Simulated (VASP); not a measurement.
NaAgBr2: single point with PBE+D3(BJ)

NaAgBr2:

```
Na Ag Br
1.0
     2.08836    1.20572    6.68969
    -2.08836    1.20572    6.68969
     0.00000   -2.41143    6.68969
Na Ag Br
1 1 2
Direct
  0.00000 0.00000 0.00000
  0.50000 0.50000 0.50000
  0.24752 0.24752 0.24752
  0.75248 0.75248 0.75248
```

```
Program             : VASP 6.6.1
Task                : single point
Functional          : PBE
Dispersion          : D3(BJ)
Potentials or basis : VASP PAW PBE potentials, release 64 (Na_pv, Ag, Br)
Cutoff              : 500 eV
k mesh              : 6 × 6 × 6
Occupations         : gaussian, width 0.01 eV
Spin                : no spin polarisation
```

```json
{"Pressure": "-0.9 GPa", "Largest force": "0.023 eV/Å", "Band gap on the k mesh": "2.16 eV (least direct gap 2.27 eV)", "Dispersion energy per atom": "-0.289 eV"}
```

Forces in eV/Å, atoms in the order of the input:
```
Na   0.000  0.000  0.000
Ag   0.000  0.000  0.000
Br   0.000  0.000 -0.023
Br   0.000  0.000  0.023
```

Stress tensor (GPa, compression positive):
```
-0.81  0.00  0.00
 0.00 -0.81  0.00
 0.00  0.00 -0.96
```

Levels at points of the mesh, in eV from the valence-band top:
| k point | band 14 | band 15 | band 16 | band 17 | band 18 | band 19 |
| --- | --- | --- | --- | --- | --- | --- |
| (0.00, 0.00, 0.00) | -1.04 | -0.11 | -0.11 | 2.16 | 4.72 | 7.77 |
| (0.50, 0.00, 0.00) | -1.52 | -0.47 | -0.24 | 4.23 | 5.66 | 7.11 |
| (0.50, 0.50, 0.00) | -1.56 | -0.07 | -0.05 | 3.47 | 4.84 | 6.76 |
| (0.50, 0.50, 0.50) | -1.28 | 0.00 | 0.00 | 3.60 | 4.40 | 7.69 |

Wall time 2.8 min on 1 thread of Intel Xeon 8481C, on a shared host, peak memory 0.41 GiB.

A k mesh can miss the band edges.
